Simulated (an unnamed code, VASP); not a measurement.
# InO in VASP and in the unnamed code

File POSCAR:

```
InO
1.0
    3.4536140000      0.0000000000      0.0000000000
   -1.7268070000      2.9909174589      0.0000000000
    0.0000000000      0.0000000000     15.8771000000
In O
2 2
Direct
    0.6666666667      0.3333333333      0.5900210000
    0.6666666667      0.3333333333      0.4099790000
    0.0000000000      0.0000000000      0.6398670000
    0.0000000000      0.0000000000      0.3601330000
```

The input INCAR.step1:

```
PREC = Accurate
ENCUT = 660
ISMEAR = 0
SIGMA = 0.01
LREAL = F
LASPH = T
NELM = 120
NBANDS = 27
GGA = PE
ALGO = Normal
EDIFF = 1E-5
LWAVE = T
LCHARG = F
GGA_COMPAT = F
```

Contents of INCAR.step2:

```
PREC = Accurate
ENCUT = 660
EDIFF = 1E-6
ISMEAR = 0
SIGMA = 0.01
LREAL = F
LASPH = T
NELM = 120
ALGO = Normal
ISIF = 2
LWAVE = F
LCHARG = F
METAGGA = R2SCAN
LMIXTAU = T
NBANDS = 27
ISTART = 1
GGA_COMPAT = F
```

The input KPOINTS:

```
regular mesh
0
Gamma
  6 6 1
```

Input for the unnamed code:

```yaml
crystal:
  lattice:
    a: 3.453614
    b: 3.453614
    c: 15.8771
    alpha: 90.0
    beta: 90.0
    gamma: 120.0
  atoms:
    - { symbol: In, position: [0.6666666666666666, 0.3333333333333333, 0.590021] }
    - { symbol: In, position: [0.6666666666666666, 0.3333333333333333, 0.409979] }
    - { symbol: O, position: [0.0, 0.0, 0.639867] }
    - { symbol: O, position: [0.0, 0.0, 0.360133] }
kpoints:
  mp_grid:
    grid: [6, 6, 1]
hamiltonian:
  xc: r2scan
scf:
  convergence:
    dr2_threshold: 1.0e-09
  occupations:
    method: fixed
output:
  eigenvalues: true
```

Alike in both runs: task single point; functional r2SCAN; k mesh 6 × 6 × 1; no spin polarisation.

|  | VASP | unnamed code |
| --- | --- | --- |
| version | VASP 6.6.1 | unnamed code |
| potentials or method | VASP PAW PBE potentials, release 64 (In_d, O), cutoff 660 eV | plane waves, PAW |
| occupations | gaussian, width 0.01 eV | fixed |
| valence electrons in the cell | 38 | 38 |

|  | VASP | unnamed code | unnamed code less VASP |
| --- | --- | --- | --- |
| gap on the k mesh at the Fermi level (eV) | 0.71 | 0.71 | 0.000 |

VASP's potentials were made for PBE, not for r2SCAN.
